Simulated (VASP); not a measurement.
# Cu (Fm-3m) in VASP: single point with PBEsol+D3(BJ)

Aim: the single point of Cu with PBEsol+D3(BJ).

All numbers are computed with VASP 6.6.1; they aren't measurements. Logs are shortened: lines on timing, memory, paths and dates and some standing lists are left out, and cuts for length are marked.

**1. The cell of the first run**

The structure is cubic, space group Fm-3m (No. 225). Conventional cell: a = 3.510 Å, b = 3.510 Å, c = 3.510 Å, α = 90.00°, β = 90.00°, γ = 90.00°. Within 3.3 Å of Cu (site symmetry m-3m) lie 12 Cu at 2.48 Å.

**2. Single point, PBEsol+D3(BJ)**

Contents of INCAR:

```
PREC     = Accurate       # precision mode
ENCUT    = 600            # plane-wave cutoff, eV
EDIFF    = 1E-6           # SCF threshold, eV
ISMEAR   = 0              # smearing method
SIGMA    = 0.1            # smearing width, eV
LREAL    = F              # projectors in reciprocal space
LASPH    = T              # aspherical terms in the spheres
NELM     = 120            # most SCF steps
ALGO     = Normal         # electronic algorithm
ISIF     = 2              # what is computed and relaxed
LWAVE    = F              # write WAVECAR
LCHARG   = T              # write CHGCAR
GGA      = PS             # functional
IVDW     = 12             # dispersion correction
LELF     = T              # ELF
LVHAR    = T            
NBANDS   = 12             # bands
GGA_COMPAT= F
```

Contents of KPOINTS:

```
regular mesh
0
Gamma
  20 20 20
```

Contents of POSCAR:

```
Cu
1.0
    0.0000000000      1.7548243709      1.7548243709
    1.7548243709      0.0000000000      1.7548243709
    1.7548243709      1.7548243709      0.0000000000
Cu
1
Direct
    0.0000000000      0.0000000000      0.0000000000
```

Potentials or basis: VASP PAW PBE potentials, release 64 (Cu).

Started as:

```sh
$ cat potpaw_PBE.64/Cu/POTCAR > POTCAR
$ mpirun -np 1 vasp_std > vasp.out
```

OUTCAR:

```text
PREC = Accurate
   ENCUT = 600
   EDIFF = 1E-6
   ISMEAR = 0
   LREAL = F
   LASPH = T
   NELM = 120
   ISIF = 2
   GGA = PS
   IVDW = 12
 IVDW          = 12

 ion  position               nearest neighbor table
   1  0.000  0.000  0.000-

  LATTYP: Found a face centered cubic cell.
 ALAT       =     3.5096487418

  Lattice vectors:

 A1 = (   0.0000000000,   1.7548243709,   1.7548243709)
 A2 = (   1.7548243709,   0.0000000000,   1.7548243709)
 A3 = (   1.7548243709,   1.7548243709,   0.0000000000)

Analysis of symmetry for initial positions (statically):
=====================================================================
 Subroutine PRICEL returns:
 Original cell was already a primitive cell.

 Routine SETGRP: Setting up the symmetry group for a
 face centered cubic supercell.

 Subroutine GETGRP returns: Found 48 space group operations
 (whereof 48 operations were pure point group operations)
 out of a pool of 48 trial point group operations.

The static configuration has the point symmetry O_h .

Analysis of symmetry for dynamics (positions and initial velocities):
=====================================================================
 Subroutine PRICEL returns:
 Original cell was already a primitive cell.

 Routine SETGRP: Setting up the symmetry group for a
 face centered cubic supercell.

 Subroutine GETGRP returns: Found 48 space group operations
 (whereof 48 operations were pure point group operations)
 out of a pool of 48 trial point group operations.

The dynamic configuration has the point symmetry O_h .

 Subroutine INISYM returns: Found 48 space group operations
 (whereof 48 operations are pure point group operations),
 and found     1 'primitive' translations

----------------------------------------------------------------------------------------

                                     Primitive cell

  volume of cell :      10.8076

  direct lattice vectors                    reciprocal lattice vectors
     0.000000000  1.754824371  1.754824371    -0.284928799  0.284928799  0.284928799
     1.754824371  0.000000000  1.754824371     0.284928799 -0.284928799  0.284928799
     1.754824371  1.754824371  0.000000000     0.284928799  0.284928799 -0.284928799

  length of vectors
     2.481696425  2.481696425  2.481696425     0.493511156  0.493511156  0.493511156

  position of ions in fractional coordinates (direct lattice)
     0.000000000  0.000000000  0.000000000

  ion indices of the primitive-cell ions
   primitive index   ion index
                 1           1

----------------------------------------------------------------------------------------

 KPOINTS: regular mesh

Automatic generation of k-mesh.
 Grid dimensions read from file:
 generate k-points for:   20   20   20

 Generating k-lattice:

  Cartesian coordinates                     Fractional coordinates (reciprocal lattice)
    -0.014246440  0.014246440  0.014246440     0.050000000  0.000000000  0.000000000
     0.014246440 -0.014246440  0.014246440     0.000000000  0.050000000  0.000000000
     0.014246440  0.014246440 -0.014246440     0.000000000  0.000000000  0.050000000

  Length of vectors
     0.024675558  0.024675558  0.024675558

  Shift w.r.t. Gamma in fractional coordinates (k-lattice)
     0.000000000  0.000000000  0.000000000

 Subroutine IBZKPT returns following result:
 ===========================================

 Found    256 irreducible k-points:

 Following reciprocal coordinates:
            Coordinates               Weight
  0.000000  0.000000  0.000000      1.000000
  0.050000  0.000000  0.000000      8.000000
  0.100000  0.000000  0.000000      8.000000
  0.150000  0.000000  0.000000      8.000000
  0.200000  0.000000  0.000000      8.000000
  0.250000  0.000000  0.000000      8.000000
[... 16 lines left out ...]
 -0.400000  0.050000  0.000000     24.000000
 -0.350000  0.050000  0.000000     24.000000
 [... further k-points ...]
   k-points           NKPTS =    256   k-points in BZ     NKDIM =    256   number of bands    NBANDS=     12
   number of dos      NEDOS =    301   number of ions     NIONS =      1
   total plane-waves  NPLWV =   8000
   dimension x,y,z NGX =    20 NGY =   20 NGZ =   20
   dimension x,y,z NGXF=    40 NGYF=   40 NGZF=   40
   ions per type =               1
   NGX,Y,Z   is equivalent  to a cutoff of  13.40, 13.40, 13.40 a.u.
   NGXF,Y,Z  is equivalent  to a cutoff of  26.80, 26.80, 26.80 a.u.
 SYSTEM =  unknown system
   PREC   = accura    normal or accurate (medium, high low for compatibility)
   ISTART =      0    job   : 0-new  1-cont  2-samecut
   ICHARG =      2    charge: 1-file 2-atom 10-const
   ISPIN  =      1    spin polarized calculation?
   LNONCOLLINEAR =      F non collinear calculations
   LSORBIT =      F    spin-orbit coupling
   LASPH  =      T    aspherical Exc in radial PAW
   ENCUT  =  600.0 eV  44.10 Ry    6.64 a.u.   4.96  4.96  4.96*2*pi/ulx,y,z
   NELM   =    120;   NELMIN=  2; NELMDL= -5     # of ELM steps
   EDIFF  = 0.1E-05   stopping-criterion for ELM
   LREAL  =      F    real-space projection
   EDIFFG = 0.1E-04   stopping-criterion for IOM
   NSW    =      0    number of steps for IOM
   IBRION =     -1    ionic relax: 0-MD 1-quasi-New 2-CG
   NFREE  =      0    steps in history (QN), initial steepest desc. (CG)
   ISIF   =      2    stress and relaxation
   ISYM   =      2    0-nonsym 1-usesym 2-fastsym
   POTIM  = 0.5000    time-step for ionic-motion
   TEBEG  =    0.0;   TEEND  =   0.0 temperature during run
   PSTRESS=    0.0 pullay stress
   NELECT =      11.0000    total number of electrons
   NUPDOWN=      -1.0000    fix difference up-down
   EMIN   =  10.00;   EMAX   =-10.00  energy-range for DOS
   EFERMI =   0.00;   METHOD = LEGACY
   ISMEAR =     0;   SIGMA  =   0.10  broadening in eV -4-tet -1-fermi 0-gaus
   EFERMI_NEDOS =   21; number of points for ismear=-14 and -15
   IALGO  =     38    algorithm
   IMIX   =      4    mixing-type and parameters
     AMIX     =   0.40;   BMIX     =  1.00
     AMIX_MAG =   1.60;   BMIX_MAG =  1.00
  volume/ion in A,a.u.               =      10.81        72.93
  Fermi-wavevector in a.u.,A,eV,Ry     =   1.646754  3.111914 36.896263  2.711799
  Thomas-Fermi vector in A             =   2.736329
   LORBIT       =      0    0 simple, 1 ext, 2 COOP (PROOUT), +10 PAW based schemes
   GGA     = PS    functional components
   LHFCALC =     F    Hartree Fock is set to
   AEXX    =    0.0000 exact exchange contribution
   IVDW    =    12    specifies the selected vdW correction
   LEPSILON=     F    determine dielectric tensor
   LRPA    =     F    only Hartree local field effects (RPA)
 non-spin polarized calculation
 Gauss-broadening in eV      SIGMA  =   0.10
  energy-cutoff  :      600.00
  volume of cell :       10.81
 maximum number of plane-waves:       371
   NGX =  9   NGY =  9   NGZ =  9

 number of electron      10.9999994 magnetization

 Free energy of the ion-electron system (eV)
  ---------------------------------------------------
  ext. energy  EPLUGINS =         0.00000000
  ---------------------------------------------------
  free energy    TOTEN  =        -4.29441656 eV

  energy without entropy =       -4.29314783  energy(sigma->0) =       -4.29378220

 E-fermi :   8.5239     XC(G=0): -13.4342

 val. band max:        8.5114550751   @ k =  -0.4500   0.1000   0.0000
 cond. band min:       8.5422833020   @ k =   0.5000   0.2500   0.1000
 fundamental gap:      0.0308282269
 Fermi energy:         8.5239358949

 k-point     1 :       0.0000    0.0000    0.0000
  band No.  band energies     occupation
      1      -1.5393      2.00000
      2       5.2360      2.00000
      3       5.2360      2.00000
      4       5.2360      2.00000
      5       6.1907      2.00000
      6       6.1907      2.00000
      7      31.8368      0.00000
      8      35.1535      0.00000
      9      35.1535      0.00000
     10      35.1535      0.00000
     11      37.7362      0.00000
     12      37.7362      0.00000

 k-point     2 :       0.0500    0.0000    0.0000
  band No.  band energies     occupation
      1      -1.4420      2.00000
      2       5.2131      2.00000
      3       5.2560      2.00000
      4       5.2560      2.00000
      5       6.1824      2.00000
      6       6.1824      2.00000
      7      31.4234      0.00000
      8      33.7877      0.00000
      9      34.8447      0.00000
     10      34.8447      0.00000
     11      38.1727      0.00000
     12      38.1727      0.00000

 k-point     3 :       0.1000    0.0000    0.0000
  band No.  band energies     occupation
      1      -1.1531      2.00000
      2       5.1495      2.00000
      3       5.3095      2.00000
      4       5.3095      2.00000
      5       6.1637      2.00000
      6       6.1637      2.00000
      7      29.5797      0.00000
      8      32.8538      0.00000
      9      34.2445      0.00000
     10      34.2445      0.00000
     11      39.1113      0.00000
     12      39.1113      0.00000
[... 286 lines left out ...]
 k-point    23 :      -0.4000    0.0500    0.0000
  band No.  band energies     occupation
      1       2.8200      2.00000
      2       5.2072      2.00000
      3       5.2616      2.00000
      4       5.9771      2.00000
      5       6.6970      2.00000
      6       7.1635      2.00000
      7      14.4409      0.00000
      8      29.3321      0.00000
      9      31.3489      0.00000
     10      32.3759      0.00000
     11      35.2153      0.00000
     12      36.6769      0.00000

 k-point    24 :      -0.3500    0.0500    0.0000
  band No.  band energies     occupation
      1       2.4643      2.00000
      2       5.2656      2.00000
      3       5.3124      2.00000
      4       5.4072      2.00000
      5       6.5479      2.00000
      6       6.8600      2.00000
      7      16.3509      0.00000
      8      29.3180      0.00000
      9      31.7159      0.00000
     10      33.1660      0.00000
     11      35.2756      0.00000
     12      37.1628      0.00000

 [... further k-points ...]

------------------------ aborting loop because EDIFF is reached ----------------------------------------

 Edisp (eV)   -0.57320

 E8    (eV) :    -0.3740

  FORCE on cell =-STRESS in cart. coord.  units (eV):
  Direction    XX          YY          ZZ          XY          YZ          ZX
  --------------------------------------------------------------------------------------
  -------------------------------------------------------------------------------------
  Total       0.05950     0.05950     0.05950    -0.00000     0.00000    -0.00000
  in kB       8.82003     8.82003     8.82003    -0.00000     0.00000    -0.00000
  external pressure =        8.82 kB  Pullay stress =        0.00 kB

 VOLUME and BASIS-vectors are now :
 -----------------------------------------------------------------------------
  energy-cutoff  :      600.00
  volume of cell :       10.81
      direct lattice vectors                 reciprocal lattice vectors
     0.000000000  1.754824371  1.754824371    -0.284928799  0.284928799  0.284928799
     1.754824371  0.000000000  1.754824371     0.284928799 -0.284928799  0.284928799
     1.754824371  1.754824371  0.000000000     0.284928799  0.284928799 -0.284928799

 POSITION                                       TOTAL-FORCE (eV/Angst)
 -----------------------------------------------------------------------------------
      0.00000      0.00000      0.00000         0.000000      0.000000      0.000000
 -----------------------------------------------------------------------------------
    total drift:                                0.000000      0.000000      0.000000

  FREE ENERGIE OF THE ION-ELECTRON SYSTEM (eV)
  ---------------------------------------------------
  free  energy   TOTEN  =        -4.8676163970 eV

  energy  without entropy=       -4.8663476651  energy(sigma->0) =       -4.86698203
```

Run time: 27 s. Hardware: 1 thread of Intel Xeon 8481C, shared host; peak memory 0.17 GiB.

Results:

* Free energy: -4.8676 eV
* Pressure: 0.9 GPa
* Band gap on the k mesh: zero (an odd number of electrons rules out a gap without spin polarisation)
* Dispersion energy per atom: -0.573 eV

Caveat: the PAW data sets were made with another functional, which shifts forces and pressure a little.

The gap in the log of VASP goes by the Fermi energy; the results here count the filled bands.